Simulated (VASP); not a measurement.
Input of a VASP 6.6.1 run:

File INCAR:

```
SYSTEM = ZrPbO3
ALGO     = Normal         ! electronic algorithm
EDIFF    = 1E-6           ! SCF threshold, eV
ENCUT    = 600            ! plane-wave cutoff, eV
GGA      = CA             ! functional
GGA_COMPAT= .FALSE.      
ISIF     = 2              ! what is computed and relaxed
ISMEAR   = 0              ! smearing method
LASPH    = .TRUE.         ! aspherical terms in the spheres
LCHARG   = .TRUE.         ! write CHGCAR
LELF     = .TRUE.         ! ELF
LREAL    = .FALSE.        ! projectors in reciprocal space
LVHAR    = .TRUE.       
LWAVE    = .FALSE.        ! write WAVECAR
NBANDS   = 30             ! bands
NELM     = 120            ! most SCF steps
PREC     = Accurate       ! precision mode
SIGMA    = 0.05           ! smearing width, eV
```

KPOINTS

```
k-points
0
G
  6 6 6
  0 0 0
```

Contents of POSCAR:

```
ZrPbO3
1.0
    4.1355828031     -0.0181365666      0.0181595523
   -0.0181365666      4.1355678051     -0.0181664306
    0.0181595523     -0.0181664306      4.1355790068
Zr Pb O
1 1 3
Direct
    0.0109607488     -0.0109632955      0.0109615622
    0.5611477578      0.4388442641      0.5611561365
    0.4947388879      0.0334314238     -0.0334282892
   -0.0334209861      0.0334268308      0.4947394311
   -0.0334264084      0.5052607767     -0.0334288405
```

Potentials or basis: VASP PAW LDA potentials, release 64 (Zr_sv, Pb_d, O).

Run with:

```console
$ cat potpaw_LDA.64/Zr_sv/POTCAR potpaw_LDA.64/Pb_d/POTCAR potpaw_LDA.64/O/POTCAR > POTCAR
$ mpirun -np 1 vasp_std > vasp.out
```

**Question.** Estimate the pressure.

**Answer.** 0.4 GPa.

**Question.** Predict the band gap on the k mesh.

**Answer.** 2.99 eV.

Forces in eV/Å, atoms in the order of the input:
```
Zr  -0.008  0.008 -0.007
Pb  -0.026  0.026 -0.026
O    0.033  0.000  0.000
O    0.000  0.000  0.033
O    0.000 -0.033  0.000
```

Caveat: spin-orbit coupling is left out, which moves the levels of the heavy elements. A k mesh can miss the band edges.

Run time: the LDA single point behind this (5 atoms in its input) took 2.7 min of wall time on one MPI rank of virtual AMD Turin. The host was shared with other jobs.
